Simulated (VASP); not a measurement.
Input of a VASP 6.6.1 run:

File INCAR:

```
PREC = Accurate
ENCUT = 500
EDIFF = 1E-7
ISMEAR = -1
SIGMA = 0.1
LREAL = False
LASPH = True
NELM = 120
ALGO = Normal
ISIF = 3
LWAVE = False
LCHARG = False
GGA = PS
IBRION = 2
NSW = 50
EDIFFG = -0.01
PSTRESS = 600.0
GGA_COMPAT = False
NELMIN = 4
```

The input KPOINTS:

```
regular mesh
0
Gamma
  15 15 15
```

The input POSCAR:

```
Ta
1.0
    2.7100000000      0.0000000000      0.0000000000
    0.0000000000      2.7100000000      0.0000000000
    0.0000000000      0.0000000000      2.7100000000
Ta
1
Direct
    0.0000000000      0.0000000000      0.0000000000
```

Potentials or basis: VASP PAW PBE potentials, release 64 (Ta_pv).

Command:

```console
$ cat potpaw_PBE.64/Ta_pv/POTCAR > POTCAR
$ mpirun -np 1 vasp_std > vasp.out
```

Estimate the space group after relaxing (to 0.1 Å).

Pm-3m (No. 221).

What does it give for the relaxed volume?

15.65 Å³/atom.

Estimate the relaxed cell.

a = 2.501 Å, b = 2.501 Å, c = 2.501 Å, α = 90.00°, β = 90.00°, γ = 90.00°.

Step by step:
| step | energy change (eV) | largest force (eV/Å) | pressure (GPa) | volume (Å³) |
| --- | --- | --- | --- | --- |
| 1 | 0.0000 | 0.0000 | 0.48 | 19.90 |
| 2 | 46.9213 | 0.0000 | 3478.36 | 5.30 |
| 3 | 0.0484 | 0.0000 | 12.26 | 18.62 |
| 4 | 0.1437 | 0.0000 | 22.81 | 17.74 |
| 5 | 0.7425 | 0.0000 | 65.00 | 15.44 |
| 6 | 0.6528 | 0.0000 | 59.45 | 15.67 |
| 7 | 0.6821 | 0.0000 | 61.29 | 15.60 |
| 8 | 0.5946 | 0.0000 | 55.78 | 15.84 |
| 9 | 0.6614 | 0.0000 | 60.00 | 15.65 |

Caveat: the cell is relaxed towards a set pressure, so the run minimises the enthalpy, not the energy; the volume moved by over 15 % at a fixed basis, so the end points are rough; the PAW data sets were made with another functional, which shifts forces and pressure a little.

The PBEsol cell relaxation behind this took 80 s on one MPI rank of Intel Xeon 8481C. The host was shared with other jobs.
